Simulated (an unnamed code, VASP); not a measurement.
## One calculation of Pt, two programs

The input INCAR:

```
ALGO     = Fast           # electronic algorithm
EDIFF    = 1E-7           # SCF threshold, eV
ENCUT    = 520            # plane-wave cutoff, eV
ISIF     = 2              # what is computed and relaxed
ISMEAR   = 0              # smearing method
LASPH    = T              # aspherical terms in the spheres
LCHARG   = F              # write CHGCAR
LREAL    = F              # projectors in reciprocal space
LWAVE    = F              # write WAVECAR
NBANDS   = 17             # bands
NELM     = 80             # most SCF steps
PREC     = Accurate       # precision mode
SIGMA    = 0.15           # smearing width, eV
```

KPOINTS

```
k-points
0
Gamma
  18 18 10
```

Contents of POSCAR:

```
Pt
1.0
    2.7081940711      0.0000000000      0.0000000000
   -1.3540970355      2.3453648639      0.0000000000
    0.0000000000      0.0000000000      4.6773974959
Pt
2
Direct
    0.6036949581      0.3129953464      0.7500000000
    0.3963050419      0.6870046536      0.2500000000
```

Input for the unnamed code:

```yaml
crystal:
  lattice:
    - [2.7081940711, 0.0, 0.0]
    - [-1.3540970355, 2.3453648639, 0.0]
    - [0.0, 0.0, 4.6773974959]
  atoms:
    - { symbol: Pt, position: [0.6036949581, 0.3129953464, 0.75] }
    - { symbol: Pt, position: [0.3963050419, 0.6870046536, 0.25] }
basis:
  ecutwfc: 420
kpoints:
  mp_grid: { grid: [18, 18, 10] }
hamiltonian:
  xc: lda
scf:
  occupations: { method: gaussian, width: 0.15 }
output:
  forces: true
  stress: true
  eigenvalues: true
```

Change from the starting cell: mode 1 frozen in at -0.143 Å and mode 2 at -0.048 Å (largest displacements).

Alike in both runs: task single point; functional LDA; k mesh 18 × 18 × 10; occupations gaussian, width 0.15 eV; no spin polarisation.

```csv
,VASP,unnamed code
version,VASP 6.6.1,unnamed code
potentials or method,"VASP PAW LDA potentials, release 64 (Pt)","scalar-relativistic, plane waves, PAW"
plane-wave cutoff (eV),520,420
valence electrons in the cell,20,36
```

The unnamed code gave:

* gap on the k mesh at the Fermi level (eV): none
* pressure (GPa): 0.6
* traceless stress, the component that is largest in VASP (GPa): -0.99
* rms of the force components (eV/Å): 0.123

Problem. Which values does VASP return?

Solution. gap on the k mesh at the Fermi level (eV): none; pressure (GPa): 1.4; traceless stress, the component that is largest in VASP (GPa): -0.81; rms of the force components (eV/Å): 0.118.

LDA's correlation is that of Perdew and Zunger in VASP and of Perdew and Wang (1992) in the unnamed code. Atom by atom the forces differ by 0.007 eV/Å (rms over components). A gap of «none» marks a metal or a gap that the smearing closes. VASP's potentials hold 20 valence electrons a cell and the unnamed code's 36, so a difference there can come from the potentials and not from the codes.

Spin-orbit coupling is off throughout.

Run times:

- unnamed code: 22 s of wall time on 1 thread of an AMD EPYC 7R43 (Zen 3), started by `dft run input.yaml --threads 1 --pin off --max-ram 2048MiB --backend cpu --events-out ev --progress --plain --runs-dir out`.

Each run was timed once on a shared host, so it is rough. A run may also have computed things that aren't shown. The unnamed code was a development build.
